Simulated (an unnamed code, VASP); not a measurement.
## One calculation of RbMg2, two programs

```
CELL_PARAMETERS angstrom
5.82649 0.00000 0.00000
-2.91324 5.04588 0.00000
0.00000 0.00000 4.09814
ATOMIC_POSITIONS crystal
Rb 0.00000 0.00000 0.00000
Mg 0.33333 0.66667 0.50000
Mg 0.66667 0.33333 0.50000
```

Alike in both runs: task relaxation of cell and atoms; functional PBE; k mesh 12 × 12 × 12; occupations gaussian, width 0.1 eV; no spin polarisation.

|  | VASP | unnamed code |
| --- | --- | --- |
| version | VASP 6.6.1 | unnamed code |
| potentials or method | VASP PAW PBE potentials, release 64 (Rb_sv, Mg) | scalar-relativistic, plane waves, PAW |
| plane-wave cutoff (eV) | 600 | 420 |
| valence electrons in the cell | 13 | 29 |

```tsv
	VASP	unnamed code	unnamed code less VASP
gap on the k mesh at the Fermi level, each at its own relaxed structure (eV)	none	none	-
relaxed volume (Å³/atom)	36.81	36.93	+0.122
relaxed length of the cell vector where the two differ most in proportion (Å)	3.640	3.646	+0.0069
```

A gap of «none» marks a metal or a gap that the smearing closes. VASP's potentials hold 13 valence electrons a cell and the unnamed code's 29, so a difference there can come from the potentials and not from the codes.

Run times:

|  | VASP | unnamed code |
| --- | --- | --- |
| wall time | not given | 164 s |
| run on | 1 core | 1 thread |
| processor | Intel Xeon 8259CL | Arm Neoverse V1 |
| launch command | `mpirun -np 1 vasp_std > vasp.out` | `dft run input.yaml --threads 1 --pin off --max-ram 2560MiB --backend cpu --events-out ev --progress --plain --runs-dir out` |

Each time is that of a single run on a host shared with other jobs, which can slow it. The unnamed code's time covers its whole relaxation, of 10 steps. The unnamed code was a development build. These times show the scale of the cost.
